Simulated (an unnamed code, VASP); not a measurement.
**Two plane-wave programs on SnSe4**

Contents of INCAR:

```
PREC = Accurate
ENCUT = 600
EDIFF = 1E-6
ISMEAR = 0
SIGMA = 0.1
LREAL = False
LASPH = True
NELM = 100
ALGO = Normal
ISIF = 3
LWAVE = False
LCHARG = False
GGA = PE
IBRION = 2
NSW = 90
EDIFFG = -0.04
```

File KPOINTS:

```
Automatic mesh
0
Gamma
  4 4 4
```

File POSCAR:

```
SnSe4
1.0
    5.5691193200      0.0000000000      0.0000000000
    0.0000000000      5.5691193200      0.0000000000
    0.0000000000      0.0000000000      5.5691193200
Sn Se
1 4
Direct
    0.5000000000      0.5000000000      0.5000000000
    0.8112232100      0.8112232100      0.8112232100
    0.1887767900      0.1887767900      0.8112232100
    0.1887767900      0.8112232100      0.1887767900
    0.8112232100      0.1887767900      0.1887767900
```

Input for the unnamed code:

```yaml
crystal:
  lattice:
    - [5.56911932, 0.0, 0.0]
    - [0.0, 5.56911932, 0.0]
    - [0.0, 0.0, 5.56911932]
  atoms:
    - { symbol: Sn, position: [0.5, 0.5, 0.5] }
    - { symbol: Se, position: [0.81122321, 0.81122321, 0.81122321] }
    - { symbol: Se, position: [0.18877679, 0.18877679, 0.81122321] }
    - { symbol: Se, position: [0.18877679, 0.81122321, 0.18877679] }
    - { symbol: Se, position: [0.81122321, 0.18877679, 0.18877679] }
basis:
  ecutwfc: 420
kpoints:
  mp_grid: { grid: [4, 4, 4] }
hamiltonian:
  xc: pbe
scf:
  occupations: { method: gaussian, width: 0.1 }
  lower_state_search: "off"
output:
  forces: true
  stress: true
  eigenvalues: true
relax:
  adjacent_minimum: "off"
  f_tol: 0.04
  max_steps: 70
  cell: { stress_tol: 0.4 }
```

Alike in both runs: task relaxation of cell and atoms; functional PBE; k mesh 4 × 4 × 4; occupations gaussian, width 0.1 eV; no spin polarisation.

|  | VASP | unnamed code |
| --- | --- | --- |
| version | VASP 6.6.1 | unnamed code |
| potentials or method | VASP PAW PBE potentials, release 64 (Sn_d, Se), cutoff 600 eV | scalar-relativistic, plane waves, PAW |
| valence electrons in the cell | 38 | 78 |

VASP gave:

| Item | Value |
| --- | --- |
| gap on the k mesh at the Fermi level, each at its own relaxed structure (eV) | none |
| relaxed volume (Å³/atom) | 26.89 |
| relaxed cell length with the largest relative difference (Å) | 5.123 |

Problem. Estimate the unnamed code's values.

Solution. gap on the k mesh at the Fermi level, each at its own relaxed structure (eV): none; relaxed volume (Å³/atom): 26.83; relaxed cell length with the largest relative difference (Å): 5.119.

A gap of «none» marks a metal or a gap that the smearing closes. VASP's potentials hold 38 valence electrons a cell and the unnamed code's 78, so a difference there can come from the potentials and not from the codes.

Noted on VASP's run: the volume moved by over 15 %.

Cost of the runs:

- unnamed code: 80 s of wall time on 1 thread of an Intel Xeon at 2.5 GHz (Skylake/Cascade Lake), started by `dft run input.yaml --threads 1 --pin off --max-ram 2560MiB --backend cpu --events-out ev --progress --plain --runs-dir out`.

Each time is that of a single run on a shared host, so it is rough. The unnamed code's time covers its whole relaxation, of 6 steps. The unnamed code was a development build. These times show the scale of the cost.
